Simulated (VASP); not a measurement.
# BeCdS4 (P2/m) in VASP: notebook

Runs on BeCdS4. Level: PBE. Tasks: single point.

All numbers are computed with VASP 6.6.1; they aren't measurements. Logs are shortened: lines on timing, memory, paths and dates and some standing lists are left out, and cuts for length are marked.

### 1 The cell of the first run

It takes space group P2/m (No. 10, monoclinic). The conventional cell has a = 4.842 Å, b = 3.793 Å, c = 5.931 Å, α = 90.00°, β = 90.13°, γ = 90.00°. Within 3.0 Å of Be (site symmetry 2/m) lie 6 S at 2.31 to 2.43 Å. Cd (site symmetry 2/m) has 12 S at 2.67 to 3.74 Å and 2 Cd at 3.79 Å within 3.8 Å. Within 2.8 Å of S (site symmetry m) lie 1 S at 2.14 Å and 2 Be at 2.43 Å and 1 Cd at 2.69 Å. S (site symmetry m) has 1 S at 2.09 Å and 1 Be at 2.31 Å and 2 Cd at 2.67 Å within 2.8 Å.

The cell was generated, and may not be a known phase.

### 2 Single point, PBE

INCAR reads:

```
SYSTEM = BeCdS4
ALGO = Normal
EDIFF = 1E-7
ENCUT = 520
GGA = PE
ISIF = 2
ISMEAR = 0
LASPH = .True.
LCHARG = .False.
LREAL = .False.
LWAVE = .False.
NBANDS = 28
NELM = 100
PREC = Accurate
SIGMA = 0.02
```

KPOINTS reads:

```
k-points
0
Gamma
  6 8 6
  0 0 0
```

POSCAR reads:

```
BeCdS4
1.0
    4.8422500330      0.0000000000     -0.0025950645
    0.0000000000      3.7933599994      0.0000000000
   -0.0105154118      0.0000000000      5.9307056378
Be Cd S
1 1 4
Direct
    0.0000000000      0.0000000000      0.0000000000
    0.5000000000      0.5000000000      0.5000000000
    0.6997073459      0.5000000000      0.0774684364
    0.3002926541      0.5000000000      0.9225315636
    0.1457041678      0.0000000000      0.3703664576
    0.8542958322      0.0000000000      0.6296335424
```

Potentials or basis: VASP PAW PBE potentials, release 64 (Be, Cd, S).

The run is started by

```bash
$ cat potpaw_PBE.64/Be/POTCAR potpaw_PBE.64/Cd/POTCAR potpaw_PBE.64/S/POTCAR > POTCAR
$ mpirun -np 1 vasp_std > vasp.out
```

OUTCAR:

```text
SYSTEM = BeCdS4
   EDIFF = 1E-7
   ENCUT = 520
   GGA = PE
   ISIF = 2
   ISMEAR = 0
   LASPH = .True.
   LREAL = .False.
   NELM = 100
   PREC = Accurate

 ion  position               nearest neighbor table
   1  0.000  0.000  0.000-   5 2.31   6 2.31   3 2.43   4 2.43   3 2.43   4 2.43
   2  0.500  0.500  0.500-   5 2.67   6 2.67   5 2.67   6 2.67   3 2.69   4 2.69
   3  0.700  0.500  0.077-   4 2.14   1 2.43   1 2.43   2 2.69
   4  0.300  0.500  0.923-   3 2.14   1 2.43   1 2.43   2 2.69
   5  0.146  0.000  0.370-   6 2.09   1 2.31   2 2.67   2 2.67
   6  0.854  0.000  0.630-   5 2.09   1 2.31   2 2.67   2 2.67

  LATTYP: Found a simple monoclinic cell.
 ALAT       =     4.8422507284
 B/A-ratio  =     0.7833877699
 C/A-ratio  =     1.2247847732
 COS(beta)  =    -0.0023089629

  Lattice vectors:

 A1 = (   4.8422500330,   0.0000000000,  -0.0025950645)
 A2 = (   0.0000000000,   3.7933599994,   0.0000000000)
 A3 = (  -0.0105154118,   0.0000000000,   5.9307056378)

Analysis of symmetry for initial positions (statically):
=====================================================================
 Subroutine PRICEL returns:
 Original cell was already a primitive cell.

 Routine SETGRP: Setting up the symmetry group for a
 simple monoclinic supercell.

 Subroutine GETGRP returns: Found  4 space group operations
 (whereof  4 operations were pure point group operations)
 out of a pool of  4 trial point group operations.

The static configuration has the point symmetry C_2h.

Analysis of symmetry for dynamics (positions and initial velocities):
=====================================================================
 Subroutine PRICEL returns:
 Original cell was already a primitive cell.

 Routine SETGRP: Setting up the symmetry group for a
 simple monoclinic supercell.

 Subroutine GETGRP returns: Found  4 space group operations
 (whereof  4 operations were pure point group operations)
 out of a pool of  4 trial point group operations.

The dynamic configuration has the point symmetry C_2h.

 Subroutine INISYM returns: Found  4 space group operations
 (whereof  4 operations are pure point group operations),
 and found     1 'primitive' translations

----------------------------------------------------------------------------------------

                                     Primitive cell

  volume of cell :     108.9375

  direct lattice vectors                    reciprocal lattice vectors
     4.842250033  0.000000000 -0.002595064     0.206515761  0.000000000  0.000366162
     0.000000000  3.793359999  0.000000000     0.000000000  0.263618533  0.000000000
    -0.010515412  0.000000000  5.930705638     0.000090364  0.000000000  0.168614160

  length of vectors
     4.842250728  3.793359999  5.930714960     0.206516086  0.263618533  0.168614184

  position of ions in fractional coordinates (direct lattice)
     0.000000000  0.000000000  0.000000000
     0.500000000  0.500000000  0.500000000
     0.699707346  0.500000000  0.077468436
     0.300292654  0.500000000  0.922531564
     0.145704168  0.000000000  0.370366458
     0.854295832  0.000000000  0.629633542

  ion indices of the primitive-cell ions
   primitive index   ion index
                 1           1
                 2           2
                 3           3
                 4           4
                 5           5
                 6           6

----------------------------------------------------------------------------------------

 KPOINTS: k-points

Automatic generation of k-mesh.
 Grid dimensions read from file:
 generate k-points for:    6    8    6

 Generating k-lattice:

  Cartesian coordinates                     Fractional coordinates (reciprocal lattice)
     0.034419293  0.000000000  0.000061027     0.166666667  0.000000000  0.000000000
     0.000000000  0.032952317  0.000000000     0.000000000  0.125000000  0.000000000
     0.000015061  0.000000000  0.028102360     0.000000000  0.000000000  0.166666667

  Length of vectors
     0.034419348  0.032952317  0.028102364

  Shift w.r.t. Gamma in fractional coordinates (k-lattice)
     0.000000000  0.000000000  0.000000000

 Subroutine IBZKPT returns following result:
 ===========================================

 Found    100 irreducible k-points:

 Following reciprocal coordinates:
            Coordinates               Weight
  0.000000  0.000000  0.000000      1.000000
  0.166667  0.000000 -0.000000      2.000000
  0.333333  0.000000  0.000000      2.000000
  0.500000  0.000000  0.000000      1.000000
  0.000000  0.125000  0.000000      2.000000
  0.166667  0.125000 -0.000000      4.000000
[... 16 lines left out ...]
  0.333333  0.000000  0.166667      2.000000
  0.500000  0.000000  0.166667      2.000000
 [... further k-points ...]
   k-points           NKPTS =    100   k-points in BZ     NKDIM =    100   number of bands    NBANDS=     28
   number of dos      NEDOS =    301   number of ions     NIONS =      6
   total plane-waves  NPLWV =  48384
   dimension x,y,z NGX =    36 NGY =   28 NGZ =   48
   dimension x,y,z NGXF=    72 NGYF=   56 NGZF=   96
   ions per type =               1   1   4
   NGX,Y,Z   is equivalent  to a cutoff of  12.36, 12.27, 13.46 a.u.
   NGXF,Y,Z  is equivalent  to a cutoff of  24.72, 24.54, 26.91 a.u.
 SYSTEM =  BeCdS4
   PREC   = accura    normal or accurate (medium, high low for compatibility)
   ISTART =      0    job   : 0-new  1-cont  2-samecut
   ICHARG =      2    charge: 1-file 2-atom 10-const
   ISPIN  =      1    spin polarized calculation?
   LNONCOLLINEAR =      F non collinear calculations
   LSORBIT =      F    spin-orbit coupling
   LASPH  =      T    aspherical Exc in radial PAW
   ENCUT  =  520.0 eV  38.22 Ry    6.18 a.u.   9.00  7.05 11.03*2*pi/ulx,y,z
   NELM   =    100;   NELMIN=  2; NELMDL= -5     # of ELM steps
   EDIFF  = 0.1E-06   stopping-criterion for ELM
   LREAL  =      F    real-space projection
   EDIFFG = 0.1E-05   stopping-criterion for IOM
   NSW    =      0    number of steps for IOM
   IBRION =     -1    ionic relax: 0-MD 1-quasi-New 2-CG
   NFREE  =      0    steps in history (QN), initial steepest desc. (CG)
   ISIF   =      2    stress and relaxation
   ISYM   =      2    0-nonsym 1-usesym 2-fastsym
   POTIM  = 0.5000    time-step for ionic-motion
   TEBEG  =    0.0;   TEEND  =   0.0 temperature during run
   PSTRESS=    0.0 pullay stress
   NELECT =      38.0000    total number of electrons
   NUPDOWN=      -1.0000    fix difference up-down
   EMIN   =  10.00;   EMAX   =-10.00  energy-range for DOS
   EFERMI =   0.00;   METHOD = LEGACY
   ISMEAR =     0;   SIGMA  =   0.02  broadening in eV -4-tet -1-fermi 0-gaus
   EFERMI_NEDOS =   21; number of points for ismear=-14 and -15
   IALGO  =     38    algorithm
   IMIX   =      4    mixing-type and parameters
     AMIX     =   0.40;   BMIX     =  1.00
     AMIX_MAG =   1.60;   BMIX_MAG =  1.00
  volume/ion in A,a.u.               =      18.16       122.52
  Fermi-wavevector in a.u.,A,eV,Ry     =   1.152419  2.177756 18.069473  1.328069
  Thomas-Fermi vector in A             =   2.289070
   LORBIT       =      0    0 simple, 1 ext, 2 COOP (PROOUT), +10 PAW based schemes
   GGA     = PE    functional components
   LHFCALC =     F    Hartree Fock is set to
   AEXX    =    0.0000 exact exchange contribution
   IVDW    =     0    specifies the selected vdW correction
   LEPSILON=     F    determine dielectric tensor
   LRPA    =     F    only Hartree local field effects (RPA)
 non-spin polarized calculation
 Gauss-broadening in eV      SIGMA  =   0.02
  energy-cutoff  :      520.00
  volume of cell :      108.94
 maximum number of plane-waves:      2962
   NGX = 19   NGY = 15   NGZ = 23

 number of electron      37.9999995 magnetization

 Free energy of the ion-electron system (eV)
  ---------------------------------------------------
  ext. energy  EPLUGINS =         0.00000000
  ---------------------------------------------------
  free energy    TOTEN  =       -22.68024389 eV

  energy without entropy =      -22.68024389  energy(sigma->0) =      -22.68024389

 E-fermi :   5.0861     XC(G=0):  -9.9871

 val. band max:        4.9543340828   @ k =   0.0000   0.0000   0.5000
 cond. band min:       5.6217333945   @ k =   0.5000   0.5000   0.5000
 fundamental gap:      0.6673993117
 Fermi energy:         5.0860961953

 k-point     1 :       0.0000    0.0000    0.0000
  band No.  band energies     occupation
      1     -11.0099      2.00000
      2      -9.9100      2.00000
      3      -6.7862      2.00000
      4      -6.3443      2.00000
      5      -3.7215      2.00000
      6      -3.5674      2.00000
[... 20 lines left out ...]
     27      11.4656      0.00000
     28      11.9276      0.00000

 k-point     2 :       0.1667    0.0000   -0.0000
  band No.  band energies     occupation
      1     -10.9158      2.00000
      2      -9.9116      2.00000
      3      -6.8734      2.00000
      4      -6.6184      2.00000
      5      -3.6437      2.00000
      6      -3.5884      2.00000
[... 20 lines left out ...]
     27      10.8974      0.00000
     28      11.9175      0.00000

 k-point     3 :       0.3333    0.0000    0.0000
  band No.  band energies     occupation
      1     -10.6707      2.00000
      2      -9.9689      2.00000
      3      -7.1122      2.00000
      4      -7.0096      2.00000
      5      -3.6299      2.00000
      6      -3.5798      2.00000
[... 20 lines left out ...]
     27      10.6257      0.00000
     28      11.2445      0.00000

 k-point     4 :       0.5000    0.0000    0.0000
  band No.  band energies     occupation
      1     -10.4720      2.00000
      2     -10.0750      2.00000
      3      -7.2583      2.00000
      4      -7.1474      2.00000
      5      -3.6502      2.00000
      6      -3.5955      2.00000
[... 20 lines left out ...]
     27      10.7562      0.00000
     28      10.9889      0.00000

 k-point     5 :       0.0000    0.1250    0.0000
  band No.  band energies     occupation
      1     -10.9414      2.00000
      2      -9.9103      2.00000
      3      -6.7867      2.00000
      4      -6.3000      2.00000
      5      -3.6734      2.00000
      6      -3.5290      2.00000
[... 20 lines left out ...]
     27      11.4332      0.00000
     28      11.6769      0.00000

 k-point     6 :       0.1667    0.1250   -0.0000
  band No.  band energies     occupation
      1     -10.8517      2.00000
      2      -9.9094      2.00000
      3      -6.8592      2.00000
      4      -6.5730      2.00000
      5      -3.6381      2.00000
      6      -3.5428      2.00000
[... 463 lines left out ...]
      5      -3.6865      2.00000
      6      -3.5681      2.00000
[... 20 lines left out ...]
     27      11.3232      0.00000
     28      12.1499      0.00000

 k-point    22 :       0.1667    0.0000    0.1667
  band No.  band energies     occupation
      1     -10.8654      2.00000
      2      -9.9757      2.00000
      3      -6.9490      2.00000
      4      -6.5398      2.00000
      5      -3.6622      2.00000
      6      -3.5895      2.00000
[... 20 lines left out ...]
     27      11.0940      0.00000
     28      12.0077      0.00000

 k-point    23 :       0.3333    0.0000    0.1667
  band No.  band energies     occupation
      1     -10.6399      2.00000
      2      -9.9781      2.00000
      3      -7.3911      2.00000
      4      -6.7694      2.00000
      5      -3.6487      2.00000
      6      -3.6304      2.00000
[... 20 lines left out ...]
     27      10.7583      0.00000
     28      11.2857      0.00000

 k-point    24 :       0.5000    0.0000    0.1667
  band No.  band energies     occupation
      1     -10.4544      2.00000
      2     -10.0557      2.00000
      3      -7.5497      2.00000
      4      -6.9283      2.00000
      5      -3.6498      2.00000
      6      -3.6048      2.00000
[... 20 lines left out ...]
     27      10.8398      0.00000
     28      11.2098      0.00000

 [... further k-points ...]
[... 5 lines left out ...]
  --------------------------------------------------------------------------------------
  -------------------------------------------------------------------------------------
  Total       -0.1621971      0.0912973     -0.0752204      0.0000000      0.0000000      0.0489584
  in kB       -2.3854837      1.3427373     -1.1062905      0.0000000      0.0000000      0.7200464
  external PRESSURE =      -0.7163456 kB  Pullay stress =       0.0000000 kB

 VOLUME and BASIS-vectors are now :
 -----------------------------------------------------------------------------
  energy-cutoff  :      520.00
  volume of cell :      108.94
      direct lattice vectors                 reciprocal lattice vectors
     4.842250033  0.000000000 -0.002595064     0.206515761  0.000000000  0.000366162
     0.000000000  3.793359999  0.000000000     0.000000000  0.263618533  0.000000000
    -0.010515412  0.000000000  5.930705638     0.000090364  0.000000000  0.168614160

 POSITION                                       TOTAL-FORCE (eV/Angst)
 -----------------------------------------------------------------------------------
      0.00000      0.00000      0.00000         0.000000      0.000000     -0.000000
      2.41587      1.89668      2.96406         0.000000      0.000000     -0.000000
      3.38734      1.89668      0.45763        -0.079700      0.000000     -0.050908
      1.44439      1.89668      5.47048         0.079700      0.000000      0.050908
      0.70164      0.00000      2.19616        -0.093266      0.000000      0.066562
      4.13009      0.00000      3.73195         0.093266     -0.000000     -0.066562
 -----------------------------------------------------------------------------------
    total drift:                               -0.000000      0.000000      0.000000

  FREE ENERGIE OF THE ION-ELECTRON SYSTEM (eV)
  ---------------------------------------------------
  free  energy   TOTEN  =       -22.6802438870 eV

  energy  without entropy=      -22.6802438870  energy(sigma->0) =      -22.68024389
```

Wall time 11 min (1 thread of AMD EPYC 7R13, shared host); peak memory 0.36 GiB.

Results:

* Free energy: -22.6802 eV
* Pressure: -0.1 GPa
* Largest force: 0.115 eV/Å
* Band gap on the k mesh: 0.67 eV (least direct gap 0.95 eV)

Forces on the atoms (eV/Å):
```
Be   0.000  0.000  0.000
Cd   0.000  0.000  0.000
S   -0.080  0.000 -0.051
S    0.080  0.000  0.051
S   -0.093  0.000  0.067
S    0.093  0.000 -0.067
```

Stress tensor (GPa, compression positive):
```
-0.24  0.00  0.07
 0.00  0.13  0.00
 0.07  0.00 -0.11
```

Levels at points of the mesh, in eV from the valence-band top:
| k point | band 16 | band 17 | band 18 | band 19 | band 20 | band 21 | band 22 | band 23 |
| --- | --- | --- | --- | --- | --- | --- | --- | --- |
| (0.00, 0.00, 0.00) | -2.72 | -0.98 | -0.68 | -0.27 | 1.85 | 2.42 | 2.77 | 2.94 |
| (0.50, 0.00, 0.00) | -2.33 | -1.57 | -1.05 | -0.82 | 0.95 | 1.20 | 2.56 | 3.41 |
| (0.00, 0.50, 0.00) | -2.80 | -2.69 | -1.90 | -1.88 | 1.64 | 1.70 | 2.49 | 3.06 |
| (0.50, 0.50, 0.00) | -3.90 | -3.70 | -1.17 | -0.19 | 1.25 | 2.31 | 4.00 | 4.72 |
| (0.00, 0.00, 0.50) | -2.70 | -2.62 | -0.67 | 0.00 | 0.95 | 1.64 | 3.39 | 3.69 |
| (0.50, 0.00, 0.50) | -2.62 | -2.40 | -1.38 | -0.92 | 1.22 | 2.29 | 3.04 | 3.06 |
| (0.00, 0.50, 0.50) | -2.99 | -2.87 | -2.33 | -2.06 | 1.34 | 2.30 | 2.55 | 3.69 |
| (0.50, 0.50, 0.50) | -2.39 | -1.48 | -1.41 | -1.04 | 0.67 | 1.34 | 3.22 | 3.92 |

A k mesh can miss the band edges.

(Continued in part 2 of 2.)

The gap in the log of VASP goes by the Fermi energy; the results here count the filled bands.